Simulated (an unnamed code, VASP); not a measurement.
NbRh in VASP and in the unnamed code

```
CELL_PARAMETERS angstrom
2.82293 0.00000 0.00000
0.00000 2.82293 0.00000
0.00000 0.00000 3.78344
ATOMIC_POSITIONS crystal
Nb 0.00000 0.00000 0.00000
Rh 0.50000 0.50000 0.50000
```

Change from the starting cell: volume scaled by 0.98, crystal datasets.

Alike in both runs: task electric field gradients; functional PBEsol; k mesh 14 × 14 × 11; occupations fermi-dirac, width 0.05 eV; no spin polarisation.

```csv
,VASP,unnamed code
version,VASP 6.6.1,unnamed code
potentials or method,"VASP PAW PBE potentials, release 64 (Nb_sv, Rh_pv), cutoff 520 eV","all-electron PAW with datasets made for the crystal, scalar-relativistic"
```

VASP gave:

| Item | Value |
| --- | --- |
| pressure (GPa) | 4.1 |
| traceless stress, the component that is largest in VASP (GPa) | 1.54 |
| size of Vzz on the site where it differs most (V/Å²) | 24.0 |

Question: Which values does the unnamed code return?

Answer: Pressure (GPa): 4.4; traceless stress, the component that is largest in VASP (GPa): 1.57; size of Vzz on the site where it differs most (V/Å²): 17.9.

VASP's potentials were made for PBE, not for PBEsol. The unnamed code ran all-electron here, and VASP with PAW potentials.

Time and hardware:

- unnamed code: 31 s of wall time on 1 thread of an Intel Xeon 6975P-C (Granite Rapids), started by `dft run input.yaml --threads 1 --pin off --max-ram 3072MiB --backend cpu --events-out ev --progress --plain --runs-dir out`.

Each time is that of a single run on a shared host, so it is rough. A time includes anything else that the run computed. The unnamed code was a development build. These times show the scale of the cost.
